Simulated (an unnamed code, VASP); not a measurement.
**ScPd: VASP beside the unnamed code**

INCAR

```
SYSTEM = ScPd
PREC = Accurate
ENCUT = 520
EDIFF = 1E-8
ISMEAR = -1
SIGMA = 0.05
LREAL = .FALSE.
LASPH = .TRUE.
NELM = 100
ALGO = Normal
ISIF = 2
LWAVE = .FALSE.
LCHARG = .FALSE.
GGA = CA
LEFG = .TRUE.
NBANDS = 18
```

File KPOINTS:

```
Automatic mesh
0
G
  9 9 9
  0 0 0
```

The input POSCAR:

```
ScPd
1.0
    3.2830000000      0.0000000000      0.0000000000
    0.0000000000      3.2830000000      0.0000000000
    0.0000000000      0.0000000000      3.2830000000
Sc Pd
1 1
Direct
    0.4850000000      0.4850000000      0.4850000000
    0.0150000000      0.0150000000      0.0150000000
```

Input for the unnamed code:

```yaml
crystal:
  lattice:
    - [3.283, 0.0, 0.0]
    - [0.0, 3.283, 0.0]
    - [0.0, 0.0, 3.283]
  atoms:
    - { symbol: Sc, position: [0.485, 0.485, 0.485] }
    - { symbol: Pd, position: [0.015, 0.015, 0.015] }
kpoints:
  mp_grid: { grid: [9, 9, 9] }
scf:
  occupations: { method: fermi_dirac, width: 0.05 }
hamiltonian:
  xc: lda
  pseudopotentials: { kind: paw }
output:
  forces: true
  stress: true
  eigenvalues: true
  efg: { contact_densities: true }
  populations: true
```

Change from the starting cell: shortest bond scaled by 0.94, PAW files.

Alike in both runs: task electric field gradients; functional LDA; k mesh 9 × 9 × 9; occupations fermi-dirac, width 0.05 eV; no spin polarisation.

```csv
,VASP,unnamed code
version,VASP 6.6.1,unnamed code
potentials or method,"VASP PAW LDA potentials, release 64 (Sc_sv, Pd)","PAW with the unnamed code's default frozen-core files, scalar-relativistic"
plane-wave cutoff (eV),520,420
valence electrons in the cell,21,29
```

```tsv
	VASP	unnamed code	unnamed code less VASP
pressure (GPa)	-4.5	-5.0	-0.46
traceless stress, the component that is largest in VASP (GPa)	0.38	0.36	-0.020
rms of the force components (eV/Å)	0.276	0.267	-0.0093
size of Vzz on the site where it differs most (V/Å²)	3.2	5.8	+2.53
```

LDA's correlation is that of Perdew and Zunger in VASP and of Perdew and Wang (1992) in the unnamed code. Atom by atom the forces differ by 0.009 eV/Å (rms over components). VASP's potentials hold 21 valence electrons a cell and the unnamed code's 29, so a difference there can come from the potentials and not from the codes.

Run times:

|  | VASP | unnamed code |
| --- | --- | --- |
| wall time | not given | 5.1 s |
| run on | 1 core | 1 thread |
| processor | Intel Xeon Platinum 8259CL (Skylake/Cascade Lake) | Intel Xeon Platinum 8488C (Sapphire Rapids) |
| launch command | `mpirun -np 1 vasp_std > vasp.out` | `dft run input.yaml --threads 1 --pin off --max-ram 2048MiB --backend cpu --events-out ev --progress --plain --runs-dir out` |

Each run was timed once on a host shared with other jobs, which can slow it. A time includes anything else that the run computed. The unnamed code was a development build.
